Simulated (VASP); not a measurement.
# SiNi (Pnma) in VASP: single point with PBE

Aim: the single point of SiNi with PBE.

All numbers are computed with VASP 6.6.1; they aren't measurements. Logs are shortened: lines on timing, memory, paths and dates and some standing lists are left out, and cuts for length are marked.

## (1) The cell of the first run

Symmetry: Pnma, No. 62, orthorhombic system. Conventional cell: a = 5.154 Å, b = 3.375 Å, c = 5.620 Å, α = 90.00°, β = 90.00°, γ = 90.00°. Si (site symmetry m) has 6 Ni at 2.29 to 2.41 Å and 2 Si at 2.67 Å within 3.0 Å. Within 3.0 Å of Ni (site symmetry m) lie 6 Si at 2.29 to 2.41 Å and 4 Ni at 2.67 to 2.71 Å.

## (2) Single point, PBE, non-collinear spin, zero start, spin-orbit coupling

INCAR reads:

```
PREC     = Accurate       # precision mode
ENCUT    = 600            # plane-wave cutoff, eV
EDIFF    = 1E-6           # SCF threshold, eV
ISMEAR   = 0              # smearing method
SIGMA    = 0.1            # smearing width, eV
LREAL    = F              # projectors in reciprocal space
LASPH    = T              # aspherical terms in the spheres
NELM     = 200            # most SCF steps
ALGO     = Normal         # electronic algorithm
ISIF     = 2              # what is computed and relaxed
LWAVE    = F              # write WAVECAR
LCHARG   = F              # write CHGCAR
LNONCOLLINEAR= T              # non-collinear magnetism
MAGMOM   = 0 0 0 0 0 0 0 0 0 0 0 0 0 0 0 0 0 0 0 0 0 0 0 0 # initial moments
LORBIT   = 11             # projections on sites
LSORBIT  = T              # spin-orbit coupling
GGA_COMPAT= F            
LORBMOM  = T            
LMAXMIX  = 4              # l up to which the mixer works
GGA      = PE             # functional
NBANDS   = 74             # bands
NCORE    = 4
```

KPOINTS reads:

```
Automatic mesh
0
Gamma
  10 12 8
```

POSCAR reads:

```
SiNi
1.0
    5.1540864214      0.0000000000      0.0000000000
    0.0000000000      3.3754899881      0.0000000000
    0.0000000000      0.0000000000      5.6197139615
Si Ni
4 4
Direct
    0.3212470393      0.7500000000      0.0840781272
    0.1787529607      0.2500000000      0.5840781272
    0.8212470393      0.7500000000      0.4159218728
    0.6787529607      0.2500000000      0.9159218728
    0.0082175891      0.2500000000      0.1884869317
    0.4917824109      0.7500000000      0.6884869317
    0.5082175891      0.2500000000      0.3115130683
    0.9917824109      0.7500000000      0.8115130683
```

Potentials or basis: VASP PAW PBE potentials, release 64 (Si, Ni).

Started as:

```bash
> cat potpaw_PBE.64/Si/POTCAR potpaw_PBE.64/Ni/POTCAR > POTCAR
> mpirun -np 8 vasp_ncl > vasp.out
```

OUTCAR:

```text
PREC = Accurate
   ENCUT = 600
   EDIFF = 1E-6
   ISMEAR = 0
   LREAL = F
   LASPH = T
   NELM = 200
   ISIF = 2
   LNONCOLLINEAR = T
   LORBIT = 11
   LSORBIT = T
   GGA = PE

 ion  position               nearest neighbor table
   1  0.321  0.750  0.084-   8 2.29   7 2.33   7 2.33   6 2.39   5 2.41   5 2.41   4 2.67   4 2.67

   2  0.179  0.250  0.584-   7 2.29   8 2.33   8 2.33   5 2.39   6 2.41   6 2.41   3 2.67   3 2.67

   3  0.821  0.750  0.416-   6 2.29   5 2.33   5 2.33   8 2.39   7 2.41   7 2.41   2 2.67   2 2.67

   4  0.679  0.250  0.916-   5 2.29   6 2.33   6 2.33   7 2.39   8 2.41   8 2.41   1 2.67   1 2.67

   5  0.008  0.250  0.188-   4 2.29   3 2.33   3 2.33   2 2.39   1 2.41   1 2.41   7 2.67   7 2.67
                             8 2.71   8 2.71
   6  0.492  0.750  0.688-   3 2.29   4 2.33   4 2.33   1 2.39   2 2.41   2 2.41   8 2.67   8 2.67
                             7 2.71   7 2.71
   7  0.508  0.250  0.312-   2 2.29   1 2.33   1 2.33   4 2.39   3 2.41   3 2.41   5 2.67   5 2.67
                             6 2.71   6 2.71
   8  0.992  0.750  0.812-   1 2.29   2 2.33   2 2.33   3 2.39   4 2.41   4 2.41   6 2.67   6 2.67
                             5 2.71   5 2.71

  LATTYP: Found a simple orthorhombic cell.
 ALAT       =     3.3754899881
 B/A-ratio  =     1.5269150374
 C/A-ratio  =     1.6648587261

  Lattice vectors:

 A1 = (   0.0000000000,  -3.3754899881,   0.0000000000)
 A2 = (   5.1540864214,   0.0000000000,   0.0000000000)
 A3 = (   0.0000000000,   0.0000000000,   5.6197139615)

Analysis of symmetry for initial positions (statically):
=====================================================================
 Subroutine PRICEL returns:
 Original cell was already a primitive cell.

 Routine SETGRP: Setting up the symmetry group for a
 simple orthorhombic supercell.

 Subroutine GETGRP returns: Found  8 space group operations
 (whereof  2 operations were pure point group operations)
 out of a pool of  8 trial point group operations.

The static configuration has the point symmetry S_2 .
 The point group associated with its full space group is D_2h.

Analysis of symmetry for dynamics (positions and initial velocities):
=====================================================================
 Subroutine PRICEL returns:
 Original cell was already a primitive cell.

 Routine SETGRP: Setting up the symmetry group for a
 simple orthorhombic supercell.

 Subroutine GETGRP returns: Found  8 space group operations
 (whereof  2 operations were pure point group operations)
 out of a pool of  8 trial point group operations.

The dynamic configuration has the point symmetry S_2 .
 The point group associated with its full space group is D_2h.

Analysis of structural, dynamic, and magnetic symmetry:
=====================================================================
 Subroutine PRICEL returns:
 Original cell was already a primitive cell.

 Routine SETGRP: Setting up the symmetry group for a
 simple orthorhombic supercell.

 Subroutine GETGRP returns: Found  8 space group operations
 (whereof  2 operations were pure point group operations)
 out of a pool of  8 trial point group operations.

The overall configuration has the point symmetry S_2 .
 The point group associated with its full space group is D_2h.

 Subroutine INISYM returns: Found  8 space group operations
 (whereof  2 operations are pure point group operations),
 and found     1 'primitive' translations

----------------------------------------------------------------------------------------

                                     Primitive cell

  volume of cell :      97.7694

  direct lattice vectors                    reciprocal lattice vectors
     5.154086421  0.000000000  0.000000000     0.194020806  0.000000000  0.000000000
     0.000000000  3.375489988  0.000000000     0.000000000  0.296253286  0.000000000
     0.000000000  0.000000000  5.619713961     0.000000000  0.000000000  0.177945000

  length of vectors
     5.154086421  3.375489988  5.619713961     0.194020806  0.296253286  0.177945000

  position of ions in fractional coordinates (direct lattice)
     0.321247039  0.750000000  0.084078127
     0.178752961  0.250000000  0.584078127
     0.821247039  0.750000000  0.415921873
     0.678752961  0.250000000  0.915921873
     0.008217589  0.250000000  0.188486932
     0.491782411  0.750000000  0.688486932
     0.508217589  0.250000000  0.311513068
     0.991782411  0.750000000  0.811513068

  ion indices of the primitive-cell ions
   primitive index   ion index
                 1           1
                 2           2
[... 141 lines left out ...]
      1      -2.6197      1.00000
      2      -2.6197      1.00000
      3       0.7002      1.00000
      4       0.7002      1.00000
      5       1.9847      1.00000
      6       1.9847      1.00000
[... 1693 lines left out ...]
     67      13.2720      0.00000
     68      13.2720      0.00000

 [... further k-points ...]

 [bands above 68 left out]

------------------------ aborting loop because EDIFF is reached ----------------------------------------

  FORCE on cell =-STRESS in cart. coord.  units (eV):
  Direction    XX          YY          ZZ          XY          YZ          ZX
  --------------------------------------------------------------------------------------
  -------------------------------------------------------------------------------------
  Total        0.3812339     -0.2344718     -0.0781284      0.0000000      0.0000000      0.0000000
  in kB        6.2474007     -3.8423635     -1.2803157      0.0000000      0.0000000      0.0000000
  external PRESSURE =       0.3749072 kB  Pullay stress =       0.0000000 kB

 VOLUME and BASIS-vectors are now :
 -----------------------------------------------------------------------------
  energy-cutoff  :      600.00
  volume of cell :       97.77
      direct lattice vectors                 reciprocal lattice vectors
     5.154086421  0.000000000  0.000000000     0.194020806  0.000000000  0.000000000
     0.000000000  3.375489988  0.000000000     0.000000000  0.296253286  0.000000000
     0.000000000  0.000000000  5.619713961     0.000000000  0.000000000  0.177945000

 POSITION                                       TOTAL-FORCE (eV/Angst)
 -----------------------------------------------------------------------------------
      1.65574      2.53162      0.47250        -0.014794      0.000000      0.005290
      0.92131      0.84387      3.28235         0.014794      0.000000      0.005290
      4.23278      2.53162      2.33736        -0.014794     -0.000000     -0.005290
      3.49835      0.84387      5.14722         0.014794     -0.000000     -0.005290
      0.04235      0.84387      1.05924         0.012308     -0.000000     -0.002979
      2.53469      2.53162      3.86910        -0.012308      0.000000     -0.002979
      2.61940      0.84387      1.75061         0.012308     -0.000000      0.002979
      5.11173      2.53162      4.56047        -0.012308      0.000000      0.002979
 -----------------------------------------------------------------------------------
    total drift:                                0.000000      0.000000      0.000000

  FREE ENERGIE OF THE ION-ELECTRON SYSTEM (eV)
  ---------------------------------------------------
  free  energy   TOTEN  =       -47.6315477788 eV

  energy  without entropy=      -47.6206296861  energy(sigma->0) =      -47.62608873

 orbital moment (x)

 # of ion     p       d       tot
 ----------------------------------------
  1        -0.000   0.000  -0.000
  2         0.000   0.000   0.000
  3         0.000   0.000   0.000
  4        -0.000   0.000  -0.000
  5         0.000   0.000   0.000
  6         0.000   0.000   0.000
  7         0.000   0.000   0.000
  8         0.000   0.000   0.000
 ----------------------------------------
           -0.000   0.000   0.000

 orbital moment (y)

 # of ion     p       d       tot
 ----------------------------------------
  1         0.000   0.000   0.000
  2        -0.000   0.000  -0.000
  3        -0.000   0.000  -0.000
  4         0.000   0.000   0.000
  5         0.000   0.000   0.000
  6        -0.000  -0.000  -0.000
  7        -0.000  -0.000  -0.000
  8         0.000   0.000   0.000
 ----------------------------------------
            0.000  -0.000  -0.000

 orbital moment (z)

 # of ion     p       d       tot
 ----------------------------------------
  1         0.000   0.000   0.000
  2         0.000   0.000   0.000
  3         0.000   0.000   0.000
  4         0.000   0.000   0.000
  5         0.000   0.000   0.000
  6         0.000   0.000   0.000
  7         0.000  -0.000  -0.000
  8         0.000   0.000   0.000
 ----------------------------------------
            0.000  -0.000  -0.000

 Spin-Orbit-Coupling matrix elements

 Ion:    1  E_soc:     -0.0004010
 l=   1
     0.0000000    -0.0000627    -0.0000665
    -0.0000627     0.0000000    -0.0000713
    -0.0000665    -0.0000713     0.0000000
 l=   2
     0.0000000     0.0000000     0.0000000     0.0000000     0.0000000
     0.0000000     0.0000000     0.0000000     0.0000000     0.0000000
     0.0000000     0.0000000     0.0000000     0.0000000     0.0000000
     0.0000000     0.0000000     0.0000000     0.0000000     0.0000000
     0.0000000     0.0000000     0.0000000     0.0000000     0.0000000
 l=   3
     0.0000000     0.0000000     0.0000000     0.0000000     0.0000000     0.0000000     0.0000000
     0.0000000     0.0000000     0.0000000     0.0000000     0.0000000     0.0000000     0.0000000
     0.0000000     0.0000000     0.0000000     0.0000000     0.0000000     0.0000000     0.0000000
     0.0000000     0.0000000     0.0000000     0.0000000     0.0000000     0.0000000     0.0000000
[... 129 lines left out ...]
 l=   2
     0.0000000    -0.0003980     0.0000000    -0.0003415    -0.0014829
    -0.0003980     0.0000000    -0.0012183    -0.0003996    -0.0004188
     0.0000000    -0.0012183     0.0000000    -0.0010653     0.0000000
    -0.0003415    -0.0003996    -0.0010653     0.0000000    -0.0004044
    -0.0014829    -0.0004188     0.0000000    -0.0004044     0.0000000
 l=   3
     0.0000000     0.0000000     0.0000000     0.0000000     0.0000000     0.0000000     0.0000000
     0.0000000     0.0000000     0.0000000     0.0000000     0.0000000     0.0000000     0.0000000
     0.0000000     0.0000000     0.0000000     0.0000000     0.0000000     0.0000000     0.0000000
     0.0000000     0.0000000     0.0000000     0.0000000     0.0000000     0.0000000     0.0000000
     0.0000000     0.0000000     0.0000000     0.0000000     0.0000000     0.0000000     0.0000000
     0.0000000     0.0000000     0.0000000     0.0000000     0.0000000     0.0000000     0.0000000
     0.0000000     0.0000000     0.0000000     0.0000000     0.0000000     0.0000000     0.0000000

 total charge

# of ion       s       p       d       tot
------------------------------------------
    1        0.761   0.847   0.000   1.608
    2        0.761   0.847   0.000   1.608
    3        0.761   0.847   0.000   1.608
    4        0.761   0.847   0.000   1.608
    5        0.495   0.630   8.441   9.566
    6        0.495   0.630   8.441   9.566
    7        0.495   0.630   8.441   9.566
    8        0.495   0.630   8.441   9.566
--------------------------------------------------
tot          5.024   5.908  33.762  44.694

 magnetization (x)

# of ion       s       p       d       tot
------------------------------------------
    1        0.000   0.000   0.000   0.000
    2        0.000   0.000   0.000   0.000
    3        0.000   0.000   0.000   0.000
    4        0.000   0.000   0.000   0.000
    5        0.000   0.000   0.000   0.000
    6        0.000   0.000   0.000   0.000
    7        0.000   0.000   0.000   0.000
    8        0.000   0.000   0.000   0.000
--------------------------------------------------
tot          0.000   0.000   0.000   0.000

 magnetization (y)

# of ion       s       p       d       tot
------------------------------------------
    1       -0.000  -0.000   0.000  -0.000
    2        0.000   0.000   0.000   0.000
    3        0.000   0.000   0.000   0.000
    4       -0.000  -0.000   0.000  -0.000
    5        0.000   0.000  -0.000   0.000
    6       -0.000  -0.000   0.000  -0.000
    7       -0.000  -0.000   0.000  -0.000
    8        0.000   0.000  -0.000   0.000
--------------------------------------------------
tot          0.000   0.000   0.000   0.000

 magnetization (z)

# of ion       s       p       d       tot
------------------------------------------
    1        0.000   0.000   0.000   0.000
    2        0.000   0.000   0.000   0.000
    3        0.000   0.000   0.000   0.000
    4        0.000   0.000   0.000   0.000
    5        0.000   0.000   0.000   0.000
    6        0.000   0.000   0.000   0.000
    7        0.000   0.000   0.000   0.000
    8        0.000  -0.000   0.000  -0.000
--------------------------------------------------
tot          0.000   0.000   0.000   0.000
```

Wall time 16 min (8 MPI ranks of Intel Xeon Platinum 8259CL at 2.50GHz (Skylake/Cascade Lake), shared host); peak memory 0.43 GiB.

Results:

```
Free energy                                           : -47.6315 eV
Pressure                                              : 0.0 GPa
Largest force                                         : 0.016 eV/Å
Net moment                                            : 0.00 μB per cell
Valence electrons inside the program's atomic spheres : Si 1.61; Ni 9.57
```

Forces in eV/Å, atoms in the order of the input:
```
Si  -0.015  0.000  0.005
Si   0.015  0.000  0.005
Si  -0.015  0.000 -0.005
Si   0.015  0.000 -0.005
Ni   0.012  0.000 -0.003
Ni  -0.012  0.000 -0.003
Ni   0.012  0.000  0.003
Ni  -0.012  0.000  0.003
```

Moments on the atoms (μB; x, y, z):
```
Si  0.00 0.00 0.00
Si  0.00 0.00 0.00
Si  0.00 0.00 0.00
Si  0.00 0.00 0.00
Ni  0.00 0.00 0.00
Ni  0.00 0.00 0.00
Ni  0.00 0.00 0.00
Ni  0.00 0.00 0.00
```
